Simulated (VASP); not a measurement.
# Cs3In (I4/mmm) in VASP: single point with PBE

Aim: the single point of Cs3In with PBE.

Program: VASP 6.6.1. These are calculated values, not measurements. Logs are shortened: lines on timing, memory, paths and dates and some standing lists are left out, and cuts for length are marked.

## Step 1: The cell of the first run

It takes space group I4/mmm (No. 139, tetragonal). Conventional cell: a = 7.108 Å, b = 7.108 Å, c = 10.230 Å, α = 90.00°, β = 90.00°, γ = 90.00°. Cs (site symmetry -4m2) has 10 Cs at 4.38 to 5.11 Å and 4 In at 4.38 Å within 5.7 Å. Within 5.7 Å of Cs (site symmetry 4/mmm) lie 8 Cs at 4.38 Å and 6 In at 5.03 to 5.11 Å. In (site symmetry 4/mmm) has 14 Cs at 4.38 to 5.11 Å within 5.7 Å.

## Step 2: Single point, PBE

INCAR reads:

```
SYSTEM = Cs3In
  ALGO = Normal
  EDIFF = 1E-6
  ENCUT = 500
  GGA = PE
  GGA_COMPAT = .False.
  ISIF = 2
  ISMEAR = 0
  LASPH = .True.
  LCHARG = .False.
  LREAL = .False.
  LWAVE = .False.
  NBANDS = 28
  NELM = 120
  PREC = Accurate
  SIGMA = 0.1
```

KPOINTS reads:

```
k-points
0
Gamma
  12 12 12
  0 0 0
```

POSCAR reads:

```
Cs3In
1.0
   -3.5539895549      3.5539895549      5.1148526366
    3.5539895549     -3.5539895549      5.1148526366
    3.5539895549      3.5539895549     -5.1148526366
Cs In
3 1
Direct
    0.7500000000      0.2500000000      0.5000000000
    0.2500000000      0.7500000000      0.5000000000
    0.5000000000      0.5000000000      0.0000000000
    0.0000000000      0.0000000000      0.0000000000
```

Potentials or basis: VASP PAW PBE potentials, release 64 (Cs_sv, In_d).

Run with:

```bash
> cat potpaw_PBE.64/Cs_sv/POTCAR potpaw_PBE.64/In_d/POTCAR > POTCAR
> mpirun -np 1 vasp_std > vasp.out
```

OUTCAR:

```text
SYSTEM = Cs3In
   EDIFF = 1E-6
   ENCUT = 500
   GGA = PE
   ISIF = 2
   ISMEAR = 0
   LASPH = .True.
   LREAL = .False.
   NELM = 120
   PREC = Accurate

 ion  position               nearest neighbor table
   1  0.750  0.250  0.500-
   2  0.250  0.750  0.500-
   3  0.500  0.500  0.000-
   4  0.000  0.000  0.000-

  LATTYP: Found a body centered tetragonal cell.
 ALAT       =     7.1079791098
 C/A-ratio  =     1.4391861759

  Lattice vectors:

 A1 = (  -3.5539895549,   3.5539895549,   5.1148526366)
 A2 = (   3.5539895549,  -3.5539895549,   5.1148526366)
 A3 = (   3.5539895549,   3.5539895549,  -5.1148526366)

Analysis of symmetry for initial positions (statically):
=====================================================================
 Subroutine PRICEL returns:
 Original cell was already a primitive cell.

 Routine SETGRP: Setting up the symmetry group for a
 body centered tetragonal supercell.

 Subroutine GETGRP returns: Found 16 space group operations
 (whereof 16 operations were pure point group operations)
 out of a pool of 16 trial point group operations.

The static configuration has the point symmetry D_4h.

Analysis of symmetry for dynamics (positions and initial velocities):
=====================================================================
 Subroutine PRICEL returns:
 Original cell was already a primitive cell.

 Routine SETGRP: Setting up the symmetry group for a
 body centered tetragonal supercell.

 Subroutine GETGRP returns: Found 16 space group operations
 (whereof 16 operations were pure point group operations)
 out of a pool of 16 trial point group operations.

The dynamic configuration has the point symmetry D_4h.

 Subroutine INISYM returns: Found 16 space group operations
 (whereof 16 operations are pure point group operations),
 and found     1 'primitive' translations

----------------------------------------------------------------------------------------

                                     Primitive cell

  volume of cell :     258.4196

  direct lattice vectors                    reciprocal lattice vectors
[... 85 lines left out ...]
   ISPIN  =      1    spin polarized calculation?
   LNONCOLLINEAR =      F non collinear calculations
   LSORBIT =      F    spin-orbit coupling
   LASPH  =      T    aspherical Exc in radial PAW
   ENCUT  =  500.0 eV  36.75 Ry    6.06 a.u.  13.07 13.07 13.07*2*pi/ulx,y,z
   NELM   =    120;   NELMIN=  2; NELMDL= -5     # of ELM steps
   EDIFF  = 0.1E-05   stopping-criterion for ELM
   LREAL  =      F    real-space projection
   EDIFFG = 0.1E-04   stopping-criterion for IOM
   NSW    =      0    number of steps for IOM
   IBRION =     -1    ionic relax: 0-MD 1-quasi-New 2-CG
   NFREE  =      0    steps in history (QN), initial steepest desc. (CG)
   ISIF   =      2    stress and relaxation
   ISYM   =      2    0-nonsym 1-usesym 2-fastsym
   POTIM  = 0.5000    time-step for ionic-motion
   TEBEG  =    0.0;   TEEND  =   0.0 temperature during run
   PSTRESS=    0.0 pullay stress
   NELECT =      40.0000    total number of electrons
   NUPDOWN=      -1.0000    fix difference up-down
   EMIN   =  10.00;   EMAX   =-10.00  energy-range for DOS
   EFERMI =   0.00;   METHOD = LEGACY
   ISMEAR =     0;   SIGMA  =   0.10  broadening in eV -4-tet -1-fermi 0-gaus
   EFERMI_NEDOS =   21; number of points for ismear=-14 and -15
   IALGO  =     38    algorithm
   IMIX   =      4    mixing-type and parameters
     AMIX     =   0.40;   BMIX     =  1.00
     AMIX_MAG =   1.60;   BMIX_MAG =  1.00
  volume/ion in A,a.u.               =      64.60       435.98
  Fermi-wavevector in a.u.,A,eV,Ry     =   0.878995  1.661060 10.512297  0.772632
  Thomas-Fermi vector in A             =   1.999158
   LORBIT       =      0    0 simple, 1 ext, 2 COOP (PROOUT), +10 PAW based schemes
   GGA     = PE    functional components
   LHFCALC =     F    Hartree Fock is set to
   AEXX    =    0.0000 exact exchange contribution
   IVDW    =     0    specifies the selected vdW correction
   LEPSILON=     F    determine dielectric tensor
   LRPA    =     F    only Hartree local field effects (RPA)
 non-spin polarized calculation
 Gauss-broadening in eV      SIGMA  =   0.10
  energy-cutoff  :      500.00
  volume of cell :      258.42
 maximum number of plane-waves:      6616
 NGX is ok and might be reduce to    54

 number of electron      39.9999999 magnetization

 Free energy of the ion-electron system (eV)
  ---------------------------------------------------
  ext. energy  EPLUGINS =         0.00000000
  ---------------------------------------------------
  free energy    TOTEN  =        -4.69034279 eV

  energy without entropy =       -4.63980679  energy(sigma->0) =       -4.66507479

 E-fermi :   1.8960     XC(G=0):  -6.9405

 val. band max:        1.8947116743   @ k =  -0.2500   0.3333   0.2500
 cond. band min:       1.8975885232   @ k =  -0.3333  -0.3333   0.0833
 fundamental gap:      0.0028768489
 Fermi energy:         1.8959804495

 k-point     1 :       0.0000    0.0000    0.0000
  band No.  band energies     occupation
      1     -21.9822      2.00000
      2     -21.4315      2.00000
      3     -21.4174      2.00000
      4     -12.4915      2.00000
      5     -12.4902      2.00000
      6     -12.4902      2.00000
[... 733 lines left out ...]
     27       4.0393      0.00000
     28       4.5194      0.00000

 [... further k-points ...]

------------------------ aborting loop because EDIFF is reached ----------------------------------------

  FORCE on cell =-STRESS in cart. coord.  units (eV):
  Direction    XX          YY          ZZ          XY          YZ          ZX
  --------------------------------------------------------------------------------------
  -------------------------------------------------------------------------------------
  Total        0.0106093      0.0106093     -0.0122914      0.0000000     -0.0000000      0.0000000
  in kB        0.0657766      0.0657766     -0.0762056      0.0000000     -0.0000000      0.0000000
  external PRESSURE =       0.0184492 kB  Pullay stress =       0.0000000 kB

 VOLUME and BASIS-vectors are now :
 -----------------------------------------------------------------------------
  energy-cutoff  :      500.00
  volume of cell :      258.42
      direct lattice vectors                 reciprocal lattice vectors
    -3.553989555  3.553989555  5.114852637     0.000000000  0.140686964  0.097754527
     3.553989555 -3.553989555  5.114852637     0.140686964  0.000000000  0.097754527
     3.553989555  3.553989555 -5.114852637     0.140686964  0.140686964  0.000000000

 POSITION                                       TOTAL-FORCE (eV/Angst)
 -----------------------------------------------------------------------------------
     -0.00000      3.55399      2.55743        -0.000000      0.000000      0.000000
      3.55399     -0.00000      2.55743         0.000000     -0.000000      0.000000
      0.00000      0.00000      5.11485         0.000000     -0.000000     -0.000000
      0.00000      0.00000      0.00000         0.000000     -0.000000     -0.000000
 -----------------------------------------------------------------------------------
    total drift:                                0.000000      0.000000      0.000000

  FREE ENERGIE OF THE ION-ELECTRON SYSTEM (eV)
  ---------------------------------------------------
  free  energy   TOTEN  =        -4.6903427890 eV

  energy  without entropy=       -4.6398067885  energy(sigma->0) =       -4.66507479
```

stdout:

```text
POSCAR found type information on POSCAR CsIn
 POSCAR found :  2 types and       4 ions
 scaLAPACK will be used
 LDA part: xc-table for (Slater+PW92), standard interpolation
 POSCAR, INCAR and KPOINTS ok, starting setup
 FFT: planning ... GRIDC
 FFT: planning ... GRID_SOFT
 FFT: planning ... GRID
 WAVECAR not read
 entering main loop
```

Wall time 23 min (1 thread of Intel Xeon 8259CL, shared host); peak memory 1.1 GiB.

Results:

| Item | Value |
| --- | --- |
| Free energy | -4.6903 eV |
| Pressure | 0.0 GPa |
| Band gap on the k mesh | zero (bands 20 and 21 overlap by 0.44 eV) |

Caveat: spin-orbit coupling is left out, which moves the levels of the heavy elements.
